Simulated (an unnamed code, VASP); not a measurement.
## One calculation of Sn, two programs

```
Sn
1.0
     0.00000    3.28499    3.28499
     3.28499    0.00000    3.28499
     3.28499    3.28499    0.00000
Sn
2
Direct
  0.50000 0.50000 0.50000
  0.75000 0.75000 0.75000
```

Alike in both runs: task single point; functional LDA; k mesh 12 × 12 × 12; occupations gaussian, width 0.1 eV; no spin polarisation.

```csv
,VASP,unnamed code
version,VASP 6.6.1,unnamed code
potentials or method,"VASP PAW LDA potentials, release 64 (Sn_d), cutoff 500 eV","scalar-relativistic, plane waves, PAW"
valence electrons in the cell,28,28
```

|  | VASP | unnamed code | unnamed code less VASP |
| --- | --- | --- | --- |
| gap on the k mesh at the Fermi level (eV) | none | none | - |
| pressure (GPa) | -1.8 | -1.8 | 0.00 |

LDA's correlation is that of Perdew and Zunger in VASP and of Perdew and Wang (1992) in the unnamed code. A gap of «none» marks a metal or a gap that the smearing closes.

How long it took:

|  | VASP | unnamed code |
| --- | --- | --- |
| wall time | not given | 1.3 s |
| run on | 1 core | 4 threads |
| processor | AMD EPYC 7R13 | Intel Xeon 6975P-C (Granite Rapids) |
| launch command | `mpirun -np 1 vasp_std > vasp.out` | `dft run input.yaml --threads 4 --pin off --max-ram 10240MiB --backend cpu --events-out ev --progress --plain --runs-dir out` |

Each time is that of a single run on a host shared with other jobs, which can slow it. A run may also have computed things that aren't shown. The unnamed code was a development build. These times show the scale of the cost.
